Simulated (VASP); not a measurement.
# HfC (Pm-3m) in VASP: further runs

HfC is run at these levels: PBE; tasks: single point.

All numbers are computed with VASP 6.6.1; they aren't measurements. Logs are shortened: lines on timing, memory, paths and dates and some standing lists are left out, and cuts for length are marked.

## (1) The cell of the first run

Symmetry: Pm-3m, No. 221, cubic system. Conventional cell: a = 2.903 Å, b = 2.903 Å, c = 2.903 Å, α = 90.00°, β = 90.00°, γ = 90.00°. Hf (site symmetry m-3m) has 8 C at 2.51 Å and 6 Hf at 2.90 Å within 3.3 Å. Within 3.3 Å of C (site symmetry m-3m) lie 8 Hf at 2.51 Å and 6 C at 2.90 Å.

## (2) Single point, PBE (12.24 Å³/atom)

INCAR

```
ALGO = Normal
EDIFF = 1E-6
ENCUT = 600
GGA = PE
GGA_COMPAT = F
ISIF = 2
ISMEAR = 0
LASPH = T
LCHARG = T
LELF = T
LREAL = F
LVHAR = T
LWAVE = F
NBANDS = 14
NELM = 120
PREC = Accurate
SIGMA = 0.05
```

KPOINTS

```
k-points
0
Gamma
  12 12 12
```

POSCAR

```
HfC
1.0
    2.9033162169      0.0000000000      0.0000000000
    0.0000000000      2.9033162169      0.0000000000
    0.0000000000      0.0000000000      2.9033162169
Hf C
1 1
Direct
    0.0000000000      0.0000000000      0.0000000000
    0.5000000000      0.5000000000      0.5000000000
```

Potentials or basis: VASP PAW PBE potentials, release 64 (Hf_pv, C).

Run with:

```sh
$ cat potpaw_PBE.64/Hf_pv/POTCAR potpaw_PBE.64/C/POTCAR > POTCAR
$ mpirun -np 1 vasp_std > vasp.out
```

OUTCAR:

```text
EDIFF = 1E-6
   ENCUT = 600
   GGA = PE
   ISIF = 2
   ISMEAR = 0
   LASPH = T
   LREAL = F
   NELM = 120
   PREC = Accurate

 ion  position               nearest neighbor table
   1  0.000  0.000  0.000-   2 2.51   2 2.51   2 2.51   2 2.51   2 2.51   2 2.51   2 2.51   2 2.51

   2  0.500  0.500  0.500-   1 2.51   1 2.51   1 2.51   1 2.51   1 2.51   1 2.51   1 2.51   1 2.51

  LATTYP: Found a simple cubic cell.
 ALAT       =     2.9033162169

  Lattice vectors:

 A1 = (   2.9033162169,   0.0000000000,   0.0000000000)
 A2 = (   0.0000000000,   2.9033162169,   0.0000000000)
 A3 = (   0.0000000000,   0.0000000000,   2.9033162169)

Analysis of symmetry for initial positions (statically):
=====================================================================
 Subroutine PRICEL returns:
 Original cell was already a primitive cell.

 Routine SETGRP: Setting up the symmetry group for a
 simple cubic supercell.

 Subroutine GETGRP returns: Found 48 space group operations
 (whereof 48 operations were pure point group operations)
 out of a pool of 48 trial point group operations.

The static configuration has the point symmetry O_h .

Analysis of symmetry for dynamics (positions and initial velocities):
=====================================================================
 Subroutine PRICEL returns:
 Original cell was already a primitive cell.

 Routine SETGRP: Setting up the symmetry group for a
 simple cubic supercell.

 Subroutine GETGRP returns: Found 48 space group operations
 (whereof 48 operations were pure point group operations)
 out of a pool of 48 trial point group operations.

The dynamic configuration has the point symmetry O_h .

 Subroutine INISYM returns: Found 48 space group operations
 (whereof 48 operations are pure point group operations),
 and found     1 'primitive' translations

----------------------------------------------------------------------------------------

                                     Primitive cell

  volume of cell :      24.4728

  direct lattice vectors                    reciprocal lattice vectors
     2.903316217  0.000000000  0.000000000     0.344433718  0.000000000  0.000000000
     0.000000000  2.903316217  0.000000000     0.000000000  0.344433718  0.000000000
     0.000000000  0.000000000  2.903316217     0.000000000  0.000000000  0.344433718

  length of vectors
     2.903316217  2.903316217  2.903316217     0.344433718  0.344433718  0.344433718

  position of ions in fractional coordinates (direct lattice)
     0.000000000  0.000000000  0.000000000
     0.500000000  0.500000000  0.500000000

  ion indices of the primitive-cell ions
   primitive index   ion index
                 1           1
                 2           2

----------------------------------------------------------------------------------------

 KPOINTS: k-points

Automatic generation of k-mesh.
 Grid dimensions read from file:
 generate k-points for:   12   12   12

 Generating k-lattice:

  Cartesian coordinates                     Fractional coordinates (reciprocal lattice)
     0.028702810  0.000000000  0.000000000     0.083333333  0.000000000  0.000000000
     0.000000000  0.028702810  0.000000000     0.000000000  0.083333333  0.000000000
     0.000000000  0.000000000  0.028702810     0.000000000  0.000000000  0.083333333

  Length of vectors
     0.028702810  0.028702810  0.028702810

  Shift w.r.t. Gamma in fractional coordinates (k-lattice)
     0.000000000  0.000000000  0.000000000

 Subroutine IBZKPT returns following result:
 ===========================================

 Found     84 irreducible k-points:

 Following reciprocal coordinates:
            Coordinates               Weight
  0.000000  0.000000  0.000000      1.000000
  0.083333  0.000000  0.000000      6.000000
  0.166667  0.000000  0.000000      6.000000
  0.250000  0.000000  0.000000      6.000000
  0.333333  0.000000  0.000000      6.000000
  0.416667  0.000000  0.000000      6.000000
[... 16 lines left out ...]
  0.333333  0.333333  0.000000     12.000000
  0.416667  0.333333  0.000000     24.000000
 [... further k-points ...]
   k-points           NKPTS =     84   k-points in BZ     NKDIM =     84   number of bands    NBANDS=     14
   number of dos      NEDOS =    301   number of ions     NIONS =      2
   total plane-waves  NPLWV =  13824
   dimension x,y,z NGX =    24 NGY =   24 NGZ =   24
   dimension x,y,z NGXF=    48 NGYF=   48 NGZF=   48
   ions per type =               1   1
   NGX,Y,Z   is equivalent  to a cutoff of  13.74, 13.74, 13.74 a.u.
   NGXF,Y,Z  is equivalent  to a cutoff of  27.49, 27.49, 27.49 a.u.
 SYSTEM =  unknown system
   PREC   = accura    normal or accurate (medium, high low for compatibility)
   ISTART =      0    job   : 0-new  1-cont  2-samecut
   ICHARG =      2    charge: 1-file 2-atom 10-const
   ISPIN  =      1    spin polarized calculation?
   LNONCOLLINEAR =      F non collinear calculations
   LSORBIT =      F    spin-orbit coupling
   LASPH  =      T    aspherical Exc in radial PAW
   ENCUT  =  600.0 eV  44.10 Ry    6.64 a.u.   5.80  5.80  5.80*2*pi/ulx,y,z
   NELM   =    120;   NELMIN=  2; NELMDL= -5     # of ELM steps
   EDIFF  = 0.1E-05   stopping-criterion for ELM
   LREAL  =      F    real-space projection
   EDIFFG = 0.1E-04   stopping-criterion for IOM
   NSW    =      0    number of steps for IOM
   IBRION =     -1    ionic relax: 0-MD 1-quasi-New 2-CG
   NFREE  =      0    steps in history (QN), initial steepest desc. (CG)
   ISIF   =      2    stress and relaxation
   ISYM   =      2    0-nonsym 1-usesym 2-fastsym
   POTIM  = 0.5000    time-step for ionic-motion
   TEBEG  =    0.0;   TEEND  =   0.0 temperature during run
   PSTRESS=    0.0 pullay stress
   NELECT =      14.0000    total number of electrons
   NUPDOWN=      -1.0000    fix difference up-down
   EMIN   =  10.00;   EMAX   =-10.00  energy-range for DOS
   EFERMI =   0.00;   METHOD = LEGACY
   ISMEAR =     0;   SIGMA  =   0.05  broadening in eV -4-tet -1-fermi 0-gaus
   EFERMI_NEDOS =   21; number of points for ismear=-14 and -15
   IALGO  =     38    algorithm
   IMIX   =      4    mixing-type and parameters
     AMIX     =   0.40;   BMIX     =  1.00
     AMIX_MAG =   1.60;   BMIX_MAG =  1.00
  volume/ion in A,a.u.               =      12.24        82.58
  Fermi-wavevector in a.u.,A,eV,Ry     =   1.359012  2.568160 25.128771  1.846913
  Thomas-Fermi vector in A             =   2.485796
   LORBIT       =      0    0 simple, 1 ext, 2 COOP (PROOUT), +10 PAW based schemes
   GGA     = PE    functional components
   LHFCALC =     F    Hartree Fock is set to
   AEXX    =    0.0000 exact exchange contribution
   IVDW    =     0    specifies the selected vdW correction
   LEPSILON=     F    determine dielectric tensor
   LRPA    =     F    only Hartree local field effects (RPA)
 non-spin polarized calculation
 Gauss-broadening in eV      SIGMA  =   0.05
  energy-cutoff  :      600.00
  volume of cell :       24.47
 maximum number of plane-waves:       840
 NGX is ok and might be reduce to    24

 number of electron      14.0000003 magnetization

 Free energy of the ion-electron system (eV)
  ---------------------------------------------------
  ext. energy  EPLUGINS =         0.00000000
  ---------------------------------------------------
  free energy    TOTEN  =       -18.33951325 eV

  energy without entropy =      -18.33531416  energy(sigma->0) =      -18.33741371

 E-fermi :   6.5615     XC(G=0): -12.5240

 val. band max:        6.5553426518   @ k =   0.5000   0.1667   0.1667
 cond. band min:       6.5630375707   @ k =   0.2500   0.1667   0.0000
 fundamental gap:      0.0076949189
 Fermi energy:         6.5614882279

 k-point     1 :       0.0000    0.0000    0.0000
  band No.  band energies     occupation
      1     -23.4538      2.00000
      2     -23.4538      2.00000
      3     -23.4538      2.00000
      4      -6.1649      2.00000
      5       4.6660      2.00000
      6       4.6660      2.00000
      7       7.6586      0.00000
      8       7.6586      0.00000
      9       7.6586      0.00000
     10      12.6556      0.00000
     11      12.6556      0.00000
     12      12.6556      0.00000
     13      13.0130      0.00000
     14      19.7695      0.00000

 k-point     2 :       0.0833    0.0000    0.0000
  band No.  band energies     occupation
      1     -23.5281      2.00000
      2     -23.4472      2.00000
      3     -23.4472      2.00000
      4      -6.0164      2.00000
      5       4.5608      2.00000
      6       4.7313      2.00000
      7       7.4765      0.00000
      8       7.4765      0.00000
      9       7.5855      0.00000
     10      12.6905      0.00000
     11      12.8051      0.00000
     12      12.8051      0.00000
     13      13.3928      0.00000
     14      19.7696      0.00000

 k-point     3 :       0.1667    0.0000    0.0000
  band No.  band energies     occupation
      1     -23.7266      2.00000
      2     -23.4290      2.00000
      3     -23.4290      2.00000
      4      -5.5918      2.00000
      5       3.9627      2.00000
      6       4.9173      2.00000
      7       7.0218      0.00000
      8       7.0218      0.00000
      9       7.9311      0.00000
     10      12.7878      0.00000
     11      13.1944      0.00000
     12      13.1944      0.00000
     13      14.2264      0.00000
     14      19.7696      0.00000
[... 324 lines left out ...]
 k-point    23 :       0.3333    0.3333    0.0000
  band No.  band energies     occupation
      1     -24.1377      2.00000
      2     -24.1026      2.00000
      3     -23.3108      2.00000
      4      -3.4743      2.00000
      5       2.2788      2.00000
      6       4.1292      2.00000
      7       6.8660      0.00000
      8       6.9818      0.00000
      9      10.2821      0.00000
     10      11.9736      0.00000
     11      12.3016      0.00000
     12      12.8335      0.00000
     13      16.2177      0.00000
     14      19.7712      0.00000

 k-point    24 :       0.4167    0.3333    0.0000
  band No.  band energies     occupation
      1     -24.2894      2.00000
      2     -24.0904      2.00000
      3     -23.2939      2.00000
      4      -3.3515      2.00000
      5       2.3359      2.00000
      6       4.1486      2.00000
      7       6.7264      0.00000
      8       7.0629      0.00000
      9      10.2064      0.00000
     10      11.9437      0.00000
     11      11.9952      0.00000
     12      13.2079      0.00000
     13      16.6508      0.00000
     14      19.7719      0.00000

 [... further k-points ...]

------------------------ aborting loop because EDIFF is reached ----------------------------------------

  FORCE on cell =-STRESS in cart. coord.  units (eV):
  Direction    XX          YY          ZZ          XY          YZ          ZX
  --------------------------------------------------------------------------------------
  -------------------------------------------------------------------------------------
  Total       -0.2945014     -0.2945014     -0.2945014     -0.0000000     -0.0000000     -0.0000000
  in kB      -19.2803508    -19.2803508    -19.2803508     -0.0000000     -0.0000000     -0.0000000
  external PRESSURE =     -19.2803508 kB  Pullay stress =       0.0000000 kB

 VOLUME and BASIS-vectors are now :
 -----------------------------------------------------------------------------
  energy-cutoff  :      600.00
  volume of cell :       24.47
      direct lattice vectors                 reciprocal lattice vectors
     2.903316217  0.000000000  0.000000000     0.344433718  0.000000000  0.000000000
     0.000000000  2.903316217  0.000000000     0.000000000  0.344433718  0.000000000
     0.000000000  0.000000000  2.903316217     0.000000000  0.000000000  0.344433718

 POSITION                                       TOTAL-FORCE (eV/Angst)
 -----------------------------------------------------------------------------------
      0.00000      0.00000      0.00000         0.000000      0.000000      0.000000
      1.45166      1.45166      1.45166         0.000000      0.000000      0.000000
 -----------------------------------------------------------------------------------
    total drift:                                0.000000      0.000000     -0.000000

  FREE ENERGIE OF THE ION-ELECTRON SYSTEM (eV)
  ---------------------------------------------------
  free  energy   TOTEN  =       -18.3395132521 eV

  energy  without entropy=      -18.3353141641  energy(sigma->0) =      -18.33741371
```

Run time: 19 s. Hardware: 1 thread of Intel Xeon (Emerald Rapids), shared host; peak memory 0.17 GiB.

Results:

| Quantity | Value |
| --- | --- |
| Free energy | -18.3395 eV |
| Pressure | -1.9 GPa |
| Band gap on the k mesh | zero (bands 7 and 8 overlap by 1.92 eV) |

Levels at points of the mesh, in eV from the Fermi level:
```csv
k point,band 5,band 6,band 7,band 8,band 9,band 10
"(0.00, 0.00, 0.00)",-1.90,-1.90,1.10,1.10,1.10,6.09
"(0.50, 0.00, 0.00)",-6.71,-1.02,-1.02,-0.73,6.66,6.79
"(0.50, 0.50, 0.00)",-2.60,-2.60,-1.17,1.98,3.11,3.11
"(0.50, 0.50, 0.50)",-5.45,-5.45,-5.45,8.73,8.73,8.73
```

Caveat: spin-orbit coupling is left out, which moves the levels of the heavy elements.

## (3) Single point, PBE

This run uses another cell than the first one, of 10.40 Å³/atom.

INCAR

```
SYSTEM = HfC
  PREC = Accurate
  ENCUT = 600
  EDIFF = 1E-6
  ISMEAR = 0
  SIGMA = 0.05
  LREAL = .False.
  LASPH = .True.
  NELM = 120
  ALGO = Normal
  ISIF = 2
  LWAVE = .False.
  LCHARG = .True.
  GGA = PE
  LELF = .True.
  LVHAR = .True.
  NBANDS = 14
  GGA_COMPAT = .False.
```

KPOINTS

```
regular mesh
0
Gamma
  12 12 12
  0 0 0
```

POSCAR

```
HfC
1.0
    2.7500463492      0.0000000000      0.0000000000
    0.0000000000      2.7500463492      0.0000000000
    0.0000000000      0.0000000000      2.7500463492
Hf C
1 1
Direct
    0.0000000000      0.0000000000      0.0000000000
    0.5000000000      0.5000000000      0.5000000000
```

Potentials or basis: VASP PAW PBE potentials, release 64 (Hf_pv, C).

Run with:

```sh
$ cat potpaw_PBE.64/Hf_pv/POTCAR potpaw_PBE.64/C/POTCAR > POTCAR
$ mpirun -np 1 vasp_std > vasp.out
```

Run time: 21 s. Hardware: 1 thread of Intel Xeon (Emerald Rapids), shared host; peak memory 0.16 GiB.

The run converged. Its results:

```yaml
Free_energy: -17.9300 eV
Pressure: 43.4 GPa
Band_gap_on_the_k_mesh: zero (bands 7 and 8 overlap by 2.47 eV)
```

Levels at points of the mesh, in eV from the Fermi level:
```tsv
k point	band 3	band 4	band 5	band 6	band 7	band 8	band 9	band 10	band 11	band 12
(0.00, 0.00, 0.00)	-29.36	-13.64	-2.41	-2.41	1.38	1.38	1.38	7.28	7.28	7.28
(0.50, 0.00, 0.00)	-29.18	-9.46	-7.38	-1.29	-1.29	-0.96	8.03	8.15	9.93	9.93
(0.50, 0.50, 0.00)	-29.03	-10.88	-2.59	-2.59	-1.15	2.20	3.53	3.53	6.14	10.62
(0.50, 0.50, 0.50)	-30.47	-7.21	-6.51	-6.51	-6.51	10.84	10.84	10.84	10.99	11.37
```

Caveat: the cell stands under pressure; spin-orbit coupling is left out, which moves the levels of the heavy elements.
